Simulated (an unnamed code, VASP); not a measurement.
## NaH in VASP and in the unnamed code

POSCAR

```
NaH
1.0
    3.9532815480      0.0428931048      0.0000000000
   -1.9394942556      3.4021956965      0.0000000000
    0.0000000000      0.0000000000      4.8282923038
Na H
2 2
Direct
    0.3304946595      0.6667724531     -0.0625000000
    0.6695053405      0.3332275469      0.4375000000
    0.3300612698      0.6667433221      0.4375000000
    0.6699387302      0.3332566779      0.9375000000
```

The input INCAR.step1:

```
PREC = Accurate ; ENCUT = 520
EDIFF = 1E-5 ; ISMEAR = 0
SIGMA = 0.01 ; LREAL = F
LASPH = T ; NELM = 100
ALGO = Normal ; ISIF = 2
LWAVE = T ; LCHARG = F
NBANDS = 16 ; GGA = PE
KPAR = 2
```

The input INCAR.step2:

```
PREC = Accurate ; ENCUT = 520
EDIFF = 1E-6 ; ISMEAR = 0
SIGMA = 0.01 ; LREAL = F
LASPH = T ; NELM = 100
ALGO = Normal ; ISIF = 2
LWAVE = F ; LCHARG = F
GGA = PE ; LHFCALC = T
HFSCREEN = 0.2079 ; PRECFOCK = Normal
NBANDS = 16 ; ISTART = 1
KPAR = 2
```

Contents of KPOINTS:

```
Automatic mesh
0
Gamma
  6 6 4
```

Input for the unnamed code:

```yaml
crystal:
  lattice:
    - [3.953281548, 0.0428931048, 0.0]
    - [-1.9394942556, 3.4021956965, 0.0]
    - [0.0, 0.0, 4.8282923038]
  atoms:
    - { symbol: Na, position: [0.3304946595, 0.6667724531, -0.0625] }
    - { symbol: Na, position: [0.6695053405, 0.3332275469, 0.4375] }
    - { symbol: H, position: [0.3300612698, 0.6667433221, 0.4375] }
    - { symbol: H, position: [0.6699387302, 0.3332566779, 0.9375] }
kpoints:
  mp_grid: { grid: [6, 6, 4] }
  band_path:
    path:
      - [0.0, 0.0, 0.0]
      - [0.5, 0.0, 0.0]
      - [0.3333333333, 0.3333333333, 0.0]
      - [0.0, 0.0, 0.5]
      - [0.5, 0.0, 0.5]
      - [0.3333333333, 0.3333333333, 0.5]
      - [0.3, 0.3, 0.0]
      - [0.140625, -0.192708, 0.0]
      - [0.333333, 0.341146, 0.0]
    npoints: 1
hamiltonian:
  xc: hse06
scf:
  occupations: { method: fixed }
  n_extra_bands: 5
output:
  forces: true
  stress: true
  eigenvalues: true
  write_density: true
  write_potential: true
  elf: true
  volumetric_format: npy
```

Change from the starting cell: shear_xy strain +2.2%.

Alike in both runs: task single point; functional HSE06; k mesh 6 × 6 × 4; no spin polarisation.

|  | VASP | unnamed code |
| --- | --- | --- |
| version | VASP 6.6.1 | unnamed code |
| potentials or method | VASP PAW PBE potentials, release 64 (Na_pv, H) | plane waves, PAW |
| plane-wave cutoff (eV) | 520 | 420 |
| occupations | gaussian, width 0.01 eV | fixed |
| valence electrons in the cell | 16 | 20 |

```tsv
	VASP	unnamed code	unnamed code less VASP
gap on the k mesh at the Fermi level (eV)	4.26	4.26	+0.003
pressure (GPa)	0.1	0.1	-0.01
traceless stress, the component that is largest in VASP (GPa)	-0.09	-0.09	0.000
```

VASP's potentials hold 16 valence electrons a cell and the unnamed code's 20, so a difference there can come from the potentials and not from the codes. The unnamed code's warnings: stress exchange threshold loose, stress scf threshold loose.

How long it took:

- unnamed code: 34 s of wall time on 4 threads (processor not recorded), started by `dft run input.yaml --threads 4 --pin off --max-ram 3686MiB --backend cpu --events-out ev --progress --plain --runs-dir out`.

Each run was timed once on a host shared with other jobs, which can slow it. A time includes anything else that the run computed. The unnamed code was a development build.
